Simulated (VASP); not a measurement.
# TiO2 (Fm-3m) in VASP: G0W0 quasiparticle levels with PBE

Aim: the G0W0 quasiparticle levels of TiO2 with PBE.

Everything below comes from runs of VASP 6.6.1. Logs are shortened: lines on timing, memory, paths and dates and some standing lists are left out, and cuts for length are marked.

## 1. The cell of the first run

It takes space group Fm-3m (No. 225, cubic). The conventional cell has a = 4.794 Å, b = 4.794 Å, c = 4.794 Å, α = 90.00°, β = 90.00°, γ = 90.00°. Ti (site symmetry m-3m) has 8 O at 2.08 Å within 2.7 Å. Within 2.7 Å of O (site symmetry -43m) lie 4 Ti at 2.08 Å and 6 O at 2.40 Å.

## 2. G0W0 quasiparticle levels, PBE

The input, POSCAR:

```
TiO2
1.0
    0.0000000000      2.3968295068      2.3968295068
    2.3968295068      0.0000000000      2.3968295068
    2.3968295068      2.3968295068      0.0000000000
Ti O
1 2
Direct
    0.0000000000      0.0000000000      0.0000000000
    0.7500000000      0.7500000000      0.7500000000
    0.2500000000      0.2500000000      0.2500000000
```

The input, INCAR.step1:

```
  ALGO = Normal
  EDIFF = 1E-8
  ENCUT = 500
  GGA = PE
  ISMEAR = 0
  LASPH = True
  LCHARG = False
  LREAL = False
  LWAVE = True
  NELM = 60
  PREC = Accurate
  SIGMA = 0.01
```

The input, INCAR.step2:

```
  ALGO = Exact
  EDIFF = 1E-8
  ENCUT = 500
  GGA = PE
  ISMEAR = 0
  ISTART = 1
  LASPH = True
  LCHARG = False
  LOPTICS = True
  LREAL = False
  LWAVE = True
  NBANDS = 94
  NELM = 1
  PREC = Accurate
  SIGMA = 0.01
```

The input, INCAR.step3:

```
  ALGO = EVGW0
  EDIFF = 1E-8
  ENCUT = 500
  ENCUTGW = 120.0
  GGA = PE
  ISMEAR = 0
  ISTART = 1
  LASPH = True
  LCHARG = False
  LREAL = False
  LWAVE = False
  NBANDS = 94
  NBANDSGW = 20
  NELMGW = 1
  NOMEGA = 96
  OMEGAMAX = 20
  PREC = Accurate
  PRECFOCK = Fast
  SIGMA = 0.01
```

The input, KPOINTS:

```
k-points
0
Gamma
  6 6 6
```

Potentials or basis: VASP PAW PBE potentials, release 64 (Ti_sv_GW, O_GW).

Command:

```bash
cat potpaw_PBE.64/Ti_sv_GW/POTCAR potpaw_PBE.64/O_GW/POTCAR > POTCAR
cp INCAR.step1 INCAR
mpirun -np 1 vasp_std > vasp.out
cp INCAR.step2 INCAR
mpirun -np 1 vasp_std > vasp.out
cp INCAR.step3 INCAR
mpirun -np 1 vasp_std > vasp.out
```

OUTCAR:

```text
EDIFF = 1E-8
   ENCUT = 500
   ENCUTGW = 120.0
   GGA = PE
   ISMEAR = 0
   ISTART = 1
   LASPH = True
   LREAL = False
   NELMGW = 1
   PREC = Accurate
   PRECFOCK = Fast

 ion  position               nearest neighbor table
   1  0.000  0.000  0.000-   2 2.08   3 2.08   2 2.08   2 2.08   2 2.08   3 2.08   3 2.08   3 2.08

   2  0.750  0.750  0.750-   1 2.08   1 2.08   1 2.08   1 2.08
   3  0.250  0.250  0.250-   1 2.08   1 2.08   1 2.08   1 2.08

  LATTYP: Found a face centered cubic cell.
 ALAT       =     4.7936590136

  Lattice vectors:

 A1 = (   0.0000000000,   2.3968295068,   2.3968295068)
 A2 = (   2.3968295068,   0.0000000000,   2.3968295068)
 A3 = (   2.3968295068,   2.3968295068,   0.0000000000)

Analysis of symmetry for initial positions (statically):
=====================================================================
 Subroutine PRICEL returns:
 Original cell was already a primitive cell.

 Routine SETGRP: Setting up the symmetry group for a
 face centered cubic supercell.

 Subroutine GETGRP returns: Found 48 space group operations
 (whereof 48 operations were pure point group operations)
 out of a pool of 48 trial point group operations.

The static configuration has the point symmetry O_h .

Analysis of symmetry for dynamics (positions and initial velocities):
=====================================================================
 Subroutine PRICEL returns:
 Original cell was already a primitive cell.

 Routine SETGRP: Setting up the symmetry group for a
 face centered cubic supercell.

 Subroutine GETGRP returns: Found 48 space group operations
 (whereof 48 operations were pure point group operations)
 out of a pool of 48 trial point group operations.

The dynamic configuration has the point symmetry O_h .

 Subroutine INISYM returns: Found 48 space group operations
 (whereof 48 operations are pure point group operations),
 and found     1 'primitive' translations

----------------------------------------------------------------------------------------

                                     Primitive cell

  volume of cell :      27.5386

  direct lattice vectors                    reciprocal lattice vectors
     0.000000000  2.396829507  2.396829507    -0.208608914  0.208608914  0.208608914
     2.396829507  0.000000000  2.396829507     0.208608914 -0.208608914  0.208608914
     2.396829507  2.396829507  0.000000000     0.208608914  0.208608914 -0.208608914

  length of vectors
     3.389628795  3.389628795  3.389628795     0.361321238  0.361321238  0.361321238

  position of ions in fractional coordinates (direct lattice)
     0.000000000  0.000000000  0.000000000
     0.750000000  0.750000000  0.750000000
     0.250000000  0.250000000  0.250000000

  ion indices of the primitive-cell ions
   primitive index   ion index
                 1           1
                 2           2
                 3           3

----------------------------------------------------------------------------------------

 KPOINTS: k-points

Automatic generation of k-mesh.
 Grid dimensions read from file:
 generate k-points for:    6    6    6

 Generating k-lattice:

  Cartesian coordinates                     Fractional coordinates (reciprocal lattice)
    -0.034768152  0.034768152  0.034768152     0.166666667  0.000000000  0.000000000
     0.034768152 -0.034768152  0.034768152     0.000000000  0.166666667  0.000000000
     0.034768152  0.034768152 -0.034768152     0.000000000  0.000000000  0.166666667

  Length of vectors
     0.060220206  0.060220206  0.060220206

  Shift w.r.t. Gamma in fractional coordinates (k-lattice)
     0.000000000  0.000000000  0.000000000

 Subroutine IBZKPT returns following result:
 ===========================================

 Found     16 irreducible k-points:

 Following reciprocal coordinates:
            Coordinates               Weight
  0.000000  0.000000  0.000000      1.000000
  0.166667  0.000000  0.000000      8.000000
  0.333333  0.000000  0.000000      8.000000
  0.500000  0.000000  0.000000      4.000000
  0.166667  0.166667  0.000000      6.000000
  0.333333  0.166667  0.000000     24.000000
[... 8 lines left out ...]
 -0.333333  0.333333  0.166667     24.000000
 -0.333333  0.500000  0.166667     12.000000
   k-points           NKPTS =     16   k-points in BZ     NKDIM =    216   number of bands    NBANDS=     94
   number of dos      NEDOS =    301   number of ions     NIONS =      3
   total plane-waves  NPLWV =  21952
   dimension x,y,z NGX =    28 NGY =   28 NGZ =   28
   dimension x,y,z NGXF=    56 NGYF=   56 NGZF=   56
   ions per type =               1   2
   NGX,Y,Z   is equivalent  to a cutoff of  13.73, 13.73, 13.73 a.u.
   NGXF,Y,Z  is equivalent  to a cutoff of  27.47, 27.47, 27.47 a.u.
 SYSTEM =  unknown system
   PREC   = accura    normal or accurate (medium, high low for compatibility)
   ISTART =      1    job   : 0-new  1-cont  2-samecut
   ICHARG =      0    charge: 1-file 2-atom 10-const
   ISPIN  =      1    spin polarized calculation?
   LNONCOLLINEAR =      F non collinear calculations
   LSORBIT =      F    spin-orbit coupling
   LASPH  =      T    aspherical Exc in radial PAW
   ENCUT  =  500.0 eV  36.75 Ry    6.06 a.u.   6.18  6.18  6.18*2*pi/ulx,y,z
   NELM   =     60;   NELMIN=  2; NELMDL=  0     # of ELM steps
   EDIFF  = 0.1E-07   stopping-criterion for ELM
   LREAL  =      F    real-space projection
   EDIFFG = 0.1E-06   stopping-criterion for IOM
   NSW    =      0    number of steps for IOM
   IBRION =     -1    ionic relax: 0-MD 1-quasi-New 2-CG
   NFREE  =      0    steps in history (QN), initial steepest desc. (CG)
   ISIF   =      0    stress and relaxation
   ISYM   =      3    0-nonsym 1-usesym 2-fastsym
   POTIM  = 0.5000    time-step for ionic-motion
   TEBEG  =    0.0;   TEEND  =   0.0 temperature during run
   PSTRESS=    0.0 pullay stress
   NELECT =      24.0000    total number of electrons
   NUPDOWN=      -1.0000    fix difference up-down
   EMIN   =  10.00;   EMAX   =-10.00  energy-range for DOS
   EFERMI =   0.00;   METHOD = LEGACY
   ISMEAR =     0;   SIGMA  =   0.01  broadening in eV -4-tet -1-fermi 0-gaus
   EFERMI_NEDOS =   21; number of points for ismear=-14 and -15
   IALGO  =     38    algorithm
   IMIX   =      4    mixing-type and parameters
     AMIX     =   0.40;   BMIX     =  1.00
     AMIX_MAG =   1.60;   BMIX_MAG =  1.00
  volume/ion in A,a.u.               =       9.18        61.95
  Fermi-wavevector in a.u.,A,eV,Ry     =   1.563741  2.955042 33.270127  2.445285
  Thomas-Fermi vector in A             =   2.666467
   LORBIT       =      0    0 simple, 1 ext, 2 COOP (PROOUT), +10 PAW based schemes
   GGA     = PE    functional components
   LHFCALC =     T    Hartree Fock is set to
   PRECFOCK=fast      Normal, Fast or Accurate (Low or Medium for compatibility)
   ENCUT4O =  -1.0   cutoff for four orbital integrals eV
   NKREDX  =     1    reduce k-point grid by
   NKREDY  =     1    reduce k-point grid by
   NKREDZ  =     1    reduce k-point grid by
   AEXX    =    1.0000 exact exchange contribution
   HFSCREEN=    0.0000 screening length (either q_TF or 0.3 A-1)
   HFSCREENC=   0.0000 screening length for correlation (either q_TF or 0.3 A-1)
   ENCUTFOCK=  -1.0 apply spherical cutoff to Coloumb kernel
   IVDW    =     0    specifies the selected vdW correction
   LEPSILON=     F    determine dielectric tensor
   LRPA    =     F    only Hartree local field effects (RPA)
   LRPAFORCE           =     F    calculate RPA forces
   ENCUTGW             = 120.0    cutoff for response function in eV
   ENCUTGWSOFT         =  96.0    soft cutoff for Coulomb kernel in GW response function in eV
   ENCUTLF             =  -1.0    cutoff for local field effects
   NELMGW              =     1    number of iterations in solving QP/BSE equation
   NELMHF              =     1    number of iterations in the inner HF iteration
   NKREDLFX            =     1    NKREDLFY  =   1   NKREDLFZ  =   1
 non-spin polarized calculation
 Gauss-broadening in eV      SIGMA  =   0.01
  energy-cutoff  :      500.00
  volume of cell :       27.54
 maximum number of plane-waves:       725
 NGX is ok and might be reduce to    28
   NGX = 13   NGY = 13   NGZ = 13
 maximum number of plane-waves:        92
 NGX is ok and might be reduce to    14

 QP shifts <psi_nk| G(iteration)W_0 |psi_nk>: iteration 1
 for sc-GW calculations column KS-energies equals QP-energies in previous step
 and V_xc(KS)=  KS-energies - (<T + V_ion + V_H > + <T+V_H+V_ion>^1  + <V_x>^1)

 k-point   1 :       0.0000    0.0000    0.0000
  band No.  KS-energies  QP-energies   sigma(KS)   V_xc(KS)     V^pw_x(r,r')   Z            occupation Imag(sigma)

      1     -50.3613     -51.3644     -26.7101     -24.9378     -41.6324       0.5660       2.0000       0.9041
      2     -26.4509     -26.9188     -25.0049     -24.2297     -34.5720       0.6036       2.0000       0.3858
      3     -26.4509     -26.9188     -25.0049     -24.2297     -34.5720       0.6036       2.0000       0.3858
      4     -26.4509     -26.9188     -25.0049     -24.2297     -34.5720       0.6036       2.0000       0.3858
      5     -12.3785     -12.9641     -19.7281     -18.7114     -30.6064       0.5760       2.0000       1.0576
      6      -8.5467      -9.8064     -22.7280     -20.9982     -32.1664       0.7282       2.0000       0.9325
[... 12 lines left out ...]
     19      21.5904      22.0115     -10.5066     -11.0223      -4.8461       0.8167       0.0000      -0.3634
     20      21.5904      22.0115     -10.5066     -11.0223      -4.8461       0.8167       0.0000      -0.3634

 k-point   2 :       0.1667    0.0000    0.0000
  band No.  KS-energies  QP-energies   sigma(KS)   V_xc(KS)     V^pw_x(r,r')   Z            occupation Imag(sigma)

      1     -50.3553     -51.3563     -26.7103     -24.9439     -41.6353       0.5667       2.0000       0.9013
      2     -26.5168     -26.9834     -24.9234     -24.1427     -34.5524       0.5978       2.0000       0.4183
      3     -26.4585     -26.9269     -24.9966     -24.2205     -34.5716       0.6035       2.0000       0.3897
      4     -26.4585     -26.9269     -24.9966     -24.2205     -34.5716       0.6035       2.0000       0.3897
      5     -12.0552     -12.7275     -20.0497     -18.9246     -30.7096       0.5975       2.0000       1.0146
      6      -8.9134     -10.0856     -22.3993     -20.7266     -31.9408       0.7008       2.0000       0.9534
[... 12 lines left out ...]
     19      21.4059      21.8479     -11.6256     -12.1751      -5.6406       0.8044       0.0000      -0.4539
     20      22.4611      22.9125     -10.9088     -11.4094      -4.9555       0.9016       0.0000      -0.5904

 k-point   3 :       0.3333    0.0000    0.0000
  band No.  KS-energies  QP-energies   sigma(KS)   V_xc(KS)     V^pw_x(r,r')   Z            occupation Imag(sigma)

      1     -50.3435     -51.3430     -26.7109     -24.9565     -41.6414       0.5698       2.0000       0.8960
      2     -26.6453     -27.1114     -24.7595     -23.9798     -34.5138       0.5977       2.0000       0.4870
      3     -26.4739     -26.9430     -24.9813     -24.2025     -34.5729       0.6023       2.0000       0.3978
      4     -26.4739     -26.9430     -24.9813     -24.2025     -34.5729       0.6023       2.0000       0.3978
      5     -11.3155     -12.1359     -20.6715     -19.3751     -30.9654       0.6328       2.0000       0.9786
      6      -9.6156     -10.6692     -21.9232     -20.3464     -31.6270       0.6682       2.0000       0.9421
[... 12 lines left out ...]
     19      21.5096      22.2040     -13.3980     -14.2876      -7.2512       0.7806       0.0000      -0.4274
     20      24.7146      25.5501     -11.2914     -12.3363      -5.2163       0.7997       0.0000      -0.7543
[... 265 lines left out ...]
 k-point  15 :      -0.3333    0.3333    0.1667
  band No.  KS-energies  QP-energies   sigma(KS)   V_xc(KS)     V^pw_x(r,r')   Z            occupation Imag(sigma)

      1     -50.3318     -51.3396     -26.7094     -24.9692     -41.6471       0.5791       2.0000       0.8913
      2     -26.6510     -27.1167     -24.7560     -23.9775     -34.5187       0.5983       2.0000       0.4918
      3     -26.5887     -27.0518     -24.8317     -24.0572     -34.5377       0.5979       2.0000       0.4576
      4     -26.5108     -26.9844     -24.9451     -24.1560     -34.5664       0.6002       2.0000       0.4214
      5     -10.3935     -11.2804     -21.3983     -19.9856     -31.3923       0.6279       2.0000       0.9020
      6     -10.2060     -11.1290     -21.6280     -20.1653     -31.4883       0.6310       2.0000       0.8485
[... 12 lines left out ...]
     19      22.8102      23.9168     -14.2814     -15.4435      -7.7721       0.9523       0.0000      -0.7281
     20      24.6259      25.6920     -12.4974     -13.8815      -6.3238       0.7702       0.0000      -0.9271

 k-point  16 :      -0.3333    0.5000    0.1667
  band No.  KS-energies  QP-energies   sigma(KS)   V_xc(KS)     V^pw_x(r,r')   Z            occupation Imag(sigma)

      1     -50.3299     -51.3370     -26.7085     -24.9713     -41.6478       0.5797       2.0000       0.8906
      2     -26.6720     -27.1267     -24.7182     -23.9538     -34.5092       0.5949       2.0000       0.4938
      3     -26.5758     -27.0455     -24.8590     -24.0739     -34.5468       0.5983       2.0000       0.4554
      4     -26.5282     -27.0041     -24.9281     -24.1333     -34.5605       0.5988       2.0000       0.4331
      5     -10.3202     -11.2132     -21.5995     -20.1788     -31.4871       0.6286       2.0000       0.8153
      6     -10.1817     -11.0955     -21.5478     -20.0928     -31.4910       0.6281       2.0000       0.8950
[... 12 lines left out ...]
     19      22.7682      23.4111     -12.9877     -13.7612      -6.7041       0.8311       0.0000      -0.6774
     20      23.4312      24.6793     -14.1492     -15.6211      -7.7010       0.8480       0.0000      -0.7431
```

It took 26 min on 1 thread of Intel Xeon 8259CL, shared host; peak memory 0.56 GiB.

Results:

```yaml
Quasiparticle_gap: 2.24 eV
Least_direct_quasiparticle_gap: 2.94 eV
Band_gap_of_the_starting_levels_on_the_mesh: 1.14 eV
Least_direct_gap_of_the_starting_levels_on_the_mesh: 1.86 eV
```

Caveat: the k points lie up to 0.38 Å⁻¹ apart; bands, screening cutoff and mesh are small and nothing is extrapolated, so the quasiparticle values aren't converged.
